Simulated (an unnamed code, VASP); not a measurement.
## MgO in VASP and in the unnamed code

Contents of POSCAR:

```
MgO
1.0
    3.2882172281      0.0000000000      0.0000000000
   -1.6441086140      2.8476796527      0.0000000000
    0.0000000000      0.0000000000      5.1350536003
Mg O
2 2
Direct
    0.3333333333      0.6666666667     -0.0070092543
    0.6666666667      0.3333333333      0.4929907457
    0.3333333333      0.6666666667      0.3820092543
    0.6666666667      0.3333333333      0.8820092543
```

The input INCAR.step1:

```
SYSTEM = MgO
PREC = Accurate
ENCUT = 520
EDIFF = 1E-5
ISMEAR = 0
SIGMA = 0.01
LREAL = .FALSE.
LASPH = .TRUE.
NELM = 60
ALGO = Normal
ISIF = 2
LWAVE = .TRUE.
GGA = PE
NBANDS = 16
```

File INCAR.step2:

```
SYSTEM = MgO
PREC = Accurate
ENCUT = 520
EDIFF = 1E-7
ISMEAR = 0
SIGMA = 0.01
LREAL = .FALSE.
LASPH = .TRUE.
NELM = 60
ALGO = Normal
ISIF = 2
LWAVE = .FALSE.
LCHARG = .TRUE.
GGA = PE
LHFCALC = .TRUE.
HFSCREEN = 0.2079
PRECFOCK = Normal
LELF = .TRUE.
LVHAR = .TRUE.
ISTART = 1
NBANDS = 16
```

File KPOINTS:

```
regular mesh
0
G
  6 6 4
  0 0 0
```

Input for the unnamed code:

```yaml
crystal:
  lattice:
    - [3.2882172281, 0.0, 0.0]
    - [-1.644108614, 2.8476796527, 0.0]
    - [0.0, 0.0, 5.1350536003]
  atoms:
    - { symbol: Mg, position: [0.3333333333, 0.6666666667, -0.0070092543] }
    - { symbol: Mg, position: [0.6666666667, 0.3333333333, 0.4929907457] }
    - { symbol: O, position: [0.3333333333, 0.6666666667, 0.3820092543] }
    - { symbol: O, position: [0.6666666667, 0.3333333333, 0.8820092543] }
kpoints:
  mp_grid: { grid: [6, 6, 4] }
  band_path:
    path:
      - [0.0, 0.0, 0.0]
      - [0.5, 0.0, 0.0]
      - [0.3333333333, 0.3333333333, 0.0]
      - [0.0, 0.0, 0.5]
      - [0.5, 0.0, 0.5]
      - [0.3333333333, 0.3333333333, 0.5]
    npoints: 1
hamiltonian:
  xc: hse06
scf:
  occupations: { method: fixed }
  n_extra_bands: 5
output:
  forces: true
  stress: true
  eigenvalues: true
```

Change from the starting cell: uniaxial_z strain +2.0%.

Alike in both runs: task single point; functional HSE06; k mesh 6 × 6 × 4; no spin polarisation.

```csv
,VASP,unnamed code
version,VASP 6.6.1,unnamed code
potentials or method,"VASP PAW PBE potentials, release 64 (Mg, O)","plane waves, PAW"
plane-wave cutoff (eV),520,420
occupations,"gaussian, width 0.01 eV",fixed
valence electrons in the cell,16,32
```

|  | VASP | unnamed code | unnamed code less VASP |
| --- | --- | --- | --- |
| gap on the k mesh at the Fermi level (eV) | 5.09 | 5.12 | +0.029 |
| pressure (GPa) | -2.2 | -2.1 | +0.11 |
| traceless stress, the component that is largest in VASP (GPa) | -0.50 | -0.52 | -0.014 |

VASP's potentials hold 16 valence electrons a cell and the unnamed code's 32, so a difference there can come from the potentials and not from the codes. The unnamed code's warnings: stress exchange threshold loose, stress scf threshold loose.

How long it took:

|  | VASP | unnamed code |
| --- | --- | --- |
| wall time | not given | 18 s |
| run on | 1 core | 2 threads |
| processor | Intel Xeon Platinum 8488C (Sapphire Rapids) | AMD EPYC 7R13 (Zen 3) |
| GPUs | none | 1 NVIDIA H100 GPU |
| launch command | `mpirun -np 1 vasp_std > vasp.out` | not recorded |

Each run was timed once on a shared host, so it is rough. A time includes anything else that the run computed. The unnamed code was a development build.
